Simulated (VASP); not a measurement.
# Zn12HS11 (a cell with a defect) in VASP: relaxation of the atoms with PBE

Aim: the relaxation of the atoms of Zn12HS11 (a cell with a defect) with PBE.

Everything below comes from runs of VASP 6.6.1. Logs are shortened: lines on timing, memory, paths and dates and some standing lists are left out, and cuts for length are marked.

**1. The cell of the first run**

The cell holds a defect, 24 atoms: a = 6.621 Å, b = 6.621 Å, c = 12.520 Å, α = 90.00°, β = 90.00°, γ = 120.00°.

**2. Relaxation of the atoms, PBE**

The input, INCAR:

```
SYSTEM = Zn12HS11
PREC = Accurate
ENCUT = 520
EDIFF = 1E-7
ISMEAR = -1
SIGMA = 0.01
LREAL = Auto
LASPH = .TRUE.
NELM = 100
ALGO = Normal
ISIF = 2
LWAVE = .FALSE.
LCHARG = .FALSE.
GGA = PE
IBRION = 2
NSW = 60
EDIFFG = -0.03
NELECT = 210.0
LUSENCCL = .FALSE.
```

The input, KPOINTS:

```
regular mesh
0
G
  3 3 2
  0 0 0
```

The input, POSCAR:

```
Zn12HS11
1.0
    5.7340500000      3.3105553110      0.0000000000
   -5.7340500000      3.3105553110      0.0000000000
    0.0000000000      0.0000000000     12.5200000000
Zn H S
12 1 11
Direct
    0.0000000000      0.0000000000      0.0000000000
    0.3333333333      0.6666666667      0.0000000000
    0.6666666667      0.3333333333      0.0000000000
    0.0000000000      0.0000000000      0.5000000000
    0.3333333333      0.6666666667      0.5000000000
    0.6666666667      0.3333333333      0.5000000000
    0.3333333333      0.3333333334      0.2500000000
    0.6666666667      0.0000000000      0.2500000000
    0.0000000000      0.6666666667      0.2500000000
    0.3333333333      1.0000000000      0.7500000000
    0.6666666667      0.6666666666      0.7500000000
    0.0000000000      0.3333333333      0.7500000000
    0.0000000000      0.0000000000      0.1875000000
    0.3333333333      0.6666666667      0.1875000000
    0.6666666667      0.3333333333      0.1875000000
    0.0000000000      0.0000000000      0.6875000000
    0.3333333333      0.6666666667      0.6875000000
    0.6666666667      0.3333333333      0.6875000000
    0.3333333333      0.3333333334      0.4375000000
    0.6666666667      0.0000000000      0.4375000000
    0.0000000000      0.6666666667      0.4375000000
    0.3333333333      1.0000000000      0.9375000000
    0.6666666667      0.6666666666      0.9375000000
    0.0000000000      0.3333333333      0.9375000000
```

Potentials or basis: VASP PAW PBE potentials, release 64 (Zn, H, S).

Run with:

```
$ cat potpaw_PBE.64/Zn/POTCAR potpaw_PBE.64/H/POTCAR potpaw_PBE.64/S/POTCAR > POTCAR
$ mpirun -np 1 vasp_std > vasp.out
```

OUTCAR:

```text
SYSTEM = Zn12HS11
   PREC = Accurate
   ENCUT = 520
   EDIFF = 1E-7
   ISMEAR = -1
   LREAL = Auto
   LASPH = .TRUE.
   NELM = 100
   ISIF = 2
   GGA = PE
   IBRION = 2
   NSW = 60
   EDIFFG = -0.03
   NELECT = 210.0

 ion  position               nearest neighbor table
   1  0.000  0.000  0.000-  22 2.34  24 2.34  23 2.34
   2  0.333  0.667  0.000-  22 2.34  24 2.34  23 2.34  14 2.35
   3  0.667  0.333  0.000-  24 2.34  23 2.34  22 2.34  15 2.35
   4  0.000  0.000  0.500-  20 2.34  21 2.34  19 2.34  16 2.35
   5  0.333  0.667  0.500-  21 2.34  19 2.34  20 2.34  17 2.35
   6  0.667  0.333  0.500-  20 2.34  21 2.34  19 2.34  18 2.35
   7  0.333  0.333  0.250-  14 2.34  15 2.34  19 2.35
   8  0.667  0.000  0.250-  15 2.34  14 2.34  20 2.35
   9  0.000  0.667  0.250-  14 2.34  15 2.34  21 2.35
  10  0.333  0.000  0.750-  16 2.34  17 2.34  18 2.34  22 2.35
  11  0.667  0.667  0.750-  18 2.34  16 2.34  17 2.34  23 2.35
  12  0.000  0.333  0.750-  16 2.34  18 2.34  17 2.34  24 2.35
  13  0.000  0.000  0.188-
  14  0.333  0.667  0.188-   9 2.34   7 2.34   8 2.34   2 2.35
  15  0.667  0.333  0.188-   8 2.34   9 2.34   7 2.34   3 2.35
  16  0.000  0.000  0.688-  10 2.34  12 2.34  11 2.34   4 2.35
  17  0.333  0.667  0.688-  10 2.34  12 2.34  11 2.34   5 2.35
  18  0.667  0.333  0.688-  12 2.34  11 2.34  10 2.34   6 2.35
  19  0.333  0.333  0.438-   5 2.34   4 2.34   6 2.34   7 2.35
  20  0.667  0.000  0.438-   4 2.34   6 2.34   5 2.34   8 2.35
  21  0.000  0.667  0.438-   4 2.34   5 2.34   6 2.34   9 2.35
  22  0.333  0.000  0.938-   1 2.34   2 2.34   3 2.34  10 2.35
  23  0.667  0.667  0.938-   3 2.34   1 2.34   2 2.34  11 2.35
  24  0.000  0.333  0.938-   1 2.34   3 2.34   2 2.34  12 2.35

  LATTYP: Found a hexagonal cell.
 ALAT       =     6.6211106221
 C/A-ratio  =     1.8909214352

  Lattice vectors:

 A1 = (   5.7340500000,   3.3105553110,   0.0000000000)
 A2 = (  -5.7340500000,   3.3105553110,   0.0000000000)
 A3 = (   0.0000000000,   0.0000000000,  12.5200000000)

Analysis of symmetry for initial positions (statically):
=====================================================================
 Subroutine PRICEL returns:
 Original cell was already a primitive cell.

 Routine SETGRP: Setting up the symmetry group for a
 hexagonal supercell.

 Subroutine GETGRP returns: Found  6 space group operations
 (whereof  6 operations were pure point group operations)
 out of a pool of 24 trial point group operations.

The static configuration has the point symmetry C_3v.
[... 157 lines left out ...]
     AMIX     =   0.40;   BMIX     =  1.00
     AMIX_MAG =   1.60;   BMIX_MAG =  1.00
  volume/ion in A,a.u.               =      19.81       133.65
  Fermi-wavevector in a.u.,A,eV,Ry     =   1.246854  2.356213 21.152239  1.554646
  Thomas-Fermi vector in A             =   2.381013
   LORBIT       =      0    0 simple, 1 ext, 2 COOP (PROOUT), +10 PAW based schemes
   GGA     = PE    functional components
   LHFCALC =     F    Hartree Fock is set to
   AEXX    =    0.0000 exact exchange contribution
   IVDW    =     0    specifies the selected vdW correction
   LEPSILON=     F    determine dielectric tensor
   LRPA    =     F    only Hartree local field effects (RPA)
 conjugate gradient relaxation of ions
 non-spin polarized calculation
  energy-cutoff  :      520.00
  volume of cell :      475.33
 maximum number of plane-waves:     12850
 NGX is ok and might be reduce to    50

--------------------------------------- Ionic step        1  -------------------------------------------

 number of electron     209.9999945 magnetization

 Free energy of the ion-electron system (eV)
  ---------------------------------------------------
  ext. energy  EPLUGINS =         0.00000000
  ---------------------------------------------------
  free energy    TOTEN  =       -80.94771685 eV

  energy without entropy =      -80.94771685  energy(sigma->0) =      -80.94771685

------------------------ aborting loop because EDIFF is reached ----------------------------------------

  FORCE on cell =-STRESS in cart. coord.  units (eV):
  Direction    XX          YY          ZZ          XY          YZ          ZX
  --------------------------------------------------------------------------------------
  -------------------------------------------------------------------------------------
  Total       -6.7333488     -6.7333488     -8.0060988      0.0000000     -0.0000000      0.0000000
  in kB      -22.6957767    -22.6957767    -26.9857740      0.0000000     -0.0000000      0.0000000
  external PRESSURE =     -24.1257758 kB  Pullay stress =       0.0000000 kB
[... 155 lines left out ...]
  FREE ENERGIE OF THE ION-ELECTRON SYSTEM (eV)
  ---------------------------------------------------
  free  energy   TOTEN  =       -81.0363944361 eV

  energy  without entropy=      -81.0363944361  energy(sigma->0) =      -81.03639444

[... ionic steps 4 to 23 ...]

--------------------------------------- Ionic step       24  -------------------------------------------

 number of electron     210.0000012 magnetization

------------------------ aborting loop because EDIFF is reached ----------------------------------------
[... 111 lines left out ...]
--------------------------------------- Ionic step       26  -------------------------------------------

 number of electron     210.0000026 magnetization

 Free energy of the ion-electron system (eV)
  ---------------------------------------------------
  ext. energy  EPLUGINS =         0.00000000
  ---------------------------------------------------
  free energy    TOTEN  =       -81.21061222 eV

  energy without entropy =      -81.21061222  energy(sigma->0) =      -81.21061222

 E-fermi :   1.9857     XC(G=0):  -9.3934

 val. band max:        1.7119630318   @ k =   0.0000   0.0000   0.0000
 cond. band min:       3.8952511325   @ k =   0.3333   0.0000   0.0000
 fundamental gap:      2.1832881006
 Fermi energy:         1.9857298301

 k-point     1 :       0.0000    0.0000    0.0000
  band No.  band energies     occupation
      1     -11.3195      2.00000
      2     -10.9798      2.00000
      3     -10.8042      2.00000
      4     -10.4259      2.00000
      5     -10.3342      2.00000
      6     -10.3342      2.00000
[... 709 lines left out ...]
    116       6.1322      0.00000
    117       6.2247      0.00000
 [bands above 117 left out]

------------------------ aborting loop because EDIFF is reached ----------------------------------------

  FORCE on cell =-STRESS in cart. coord.  units (eV):
  Direction    XX          YY          ZZ          XY          YZ          ZX
  --------------------------------------------------------------------------------------
  -------------------------------------------------------------------------------------
  Total       -7.3049260     -7.3049260     -2.9781675      0.0000000      0.0000000      0.0000000
  in kB      -24.6223644    -24.6223644    -10.0383665      0.0000000      0.0000000      0.0000000
  external PRESSURE =     -19.7610318 kB  Pullay stress =       0.0000000 kB
[... 39 lines left out ...]
  FREE ENERGIE OF THE ION-ELECTRON SYSTEM (eV)
  ---------------------------------------------------
  free  energy   TOTEN  =       -81.2106122209 eV

  energy  without entropy=      -81.2106122209  energy(sigma->0) =      -81.21061222

 reached required accuracy - stopping structural energy minimisation
```

CONTCAR:

```text
Zn12HS11
    1.000000000000000
     5.7340499999999999    3.3105553109999999    0.0000000000000000
    -5.7340499999999999    3.3105553109999999    0.0000000000000000
     0.0000000000000000    0.0000000000000000   12.5199999999999996
  Zn              H               S
    12     1    11
Direct
     0.0000000000000000    0.0000000000000000    0.9561975449122820
     0.3333333332999970    0.6666666667000030    0.0026910671222716
     0.6666666667000030    0.3333333332999970    0.0026910671222716
     0.0000000000000000    0.0000000000000000    0.5057152481626844
     0.3333333332999970    0.6666666667000030    0.4972273658387458
     0.6666666667000030    0.3333333332999970    0.4972273658387458
[... 16 lines left out ...]
     0.6599816952730033    0.6599816951730015    0.9372275662769306
     0.0000000000000000    0.3400183047269967    0.9372275662769306

  0.00000000E+00  0.00000000E+00  0.00000000E+00
  0.00000000E+00  0.00000000E+00  0.00000000E+00
  0.00000000E+00  0.00000000E+00  0.00000000E+00
  0.00000000E+00  0.00000000E+00  0.00000000E+00
  0.00000000E+00  0.00000000E+00  0.00000000E+00
  0.00000000E+00  0.00000000E+00  0.00000000E+00
[... 16 lines left out ...]
  0.00000000E+00  0.00000000E+00  0.00000000E+00
  0.00000000E+00  0.00000000E+00  0.00000000E+00
```

It took 48 min on 1 × NVIDIA H100 80GB with 1 thread of AMD EPYC 7R13 (Zen 3), shared host; peak memory 1.6 GiB.

Results:

```
Free energy                  : -81.2106 eV
Energy gained by relaxing    : 11.0 meV/atom
Ionic steps                  : 26
Largest force after relaxing : 0.024 eV/Å
```

Forces on the atoms (eV/Å):
```
Zn   0.000  0.000 -0.004
Zn   0.000  0.000 -0.002
Zn   0.000  0.000 -0.002
Zn   0.000  0.000 -0.012
Zn   0.000  0.000 -0.024
Zn   0.000  0.000 -0.024
Zn   0.000 -0.001 -0.004
Zn   0.001  0.000 -0.004
Zn  -0.001  0.000 -0.004
Zn  -0.001 -0.001  0.014
Zn   0.000  0.001  0.014
Zn   0.001 -0.001  0.014
H    0.000  0.000 -0.017
S    0.000  0.000 -0.007
S    0.000  0.000 -0.007
S    0.000  0.000 -0.005
S    0.000  0.000  0.006
S    0.000  0.000  0.006
S    0.000 -0.008  0.019
S    0.007  0.004  0.019
S   -0.007  0.004  0.019
S    0.001  0.001  0.001
S    0.000 -0.001  0.001
S   -0.001  0.001  0.001
```

Step by step:
```tsv
step	energy change (eV)	largest force (eV/Å)	pressure (GPa)
1	0.0000	0.5224	-2.41
2	-0.0810	0.1798	-2.35
3	-0.0887	0.1165	-2.32
4	-0.0940	0.1137	-2.31
5	-0.0972	0.1185	-2.29
6	-0.0999	0.1187	-2.29
7	-0.1032	0.1161	-2.26
8	-0.1050	0.1164	-2.26
9	-0.1102	0.1143	-2.26
10	-0.1185	0.1571	-2.23
11	-0.1224	0.2391	-2.19
12	-0.1234	0.2052	-2.20
13	-0.1257	0.2102	-2.20
14	-0.1326	0.2198	-2.18
15	-0.1439	0.2305	-2.14
16	-0.1512	0.2782	-2.07
17	-0.1690	0.2618	-2.05
18	-0.1967	0.2979	-1.99
19	-0.2175	0.2624	-1.99
20	-0.2423	0.1779	-2.00
21	-0.2566	0.0980	-1.97
22	-0.2587	0.0695	-1.95
23	-0.2606	0.0546	-1.96
24	-0.2615	0.0442	-1.97
25	-0.2624	0.0315	-1.97
26	-0.2629	0.0237	-1.98
```

Final structure:
```cif
data_structure
_symmetry_space_group_name_H-M 'P 1'
_symmetry_Int_Tables_number 1
_cell_length_a 6.6211
_cell_length_b 6.6211
_cell_length_c 12.5200
_cell_angle_alpha 90.000
_cell_angle_beta 90.000
_cell_angle_gamma 120.000
_cell_volume 475.33
loop_
_atom_site_label
_atom_site_type_symbol
_atom_site_fract_x
_atom_site_fract_y
_atom_site_fract_z
_atom_site_occupancy
Zn1 Zn 0.00000 0.00000 0.95620 1
Zn2 Zn 0.33333 0.66667 0.00269 1
Zn3 Zn 0.66667 0.33333 0.00269 1
Zn4 Zn 0.00000 0.00000 0.50572 1
Zn5 Zn 0.33333 0.66667 0.49723 1
Zn6 Zn 0.66667 0.33333 0.49723 1
Zn7 Zn 0.31636 0.31636 0.25344 1
Zn8 Zn 0.68364 0.00000 0.25344 1
Zn9 Zn 0.00000 0.68364 0.25344 1
Zn10 Zn 0.33887 0.00000 0.74628 1
Zn11 Zn 0.66113 0.66113 0.74628 1
Zn12 Zn 0.00000 0.33887 0.74628 1
H1 H 0.00000 0.00000 0.22676 1
S1 S 0.33333 0.66667 0.18925 1
S2 S 0.66667 0.33333 0.18925 1
S3 S 0.00000 0.00000 0.69178 1
S4 S 0.33333 0.66667 0.68409 1
S5 S 0.66667 0.33333 0.68409 1
S6 S 0.32834 0.32834 0.43739 1
S7 S 0.67166 0.00000 0.43739 1
S8 S 0.00000 0.67166 0.43739 1
S9 S 0.34002 0.00000 0.93723 1
S10 S 0.65998 0.65998 0.93723 1
S11 S 0.00000 0.34002 0.93723 1
```

Caveat: the cell carries a net charge on a neutralising background, which shifts energy and pressure; the cell is charged against a uniform background, so pressure and absolute levels hang on convention.
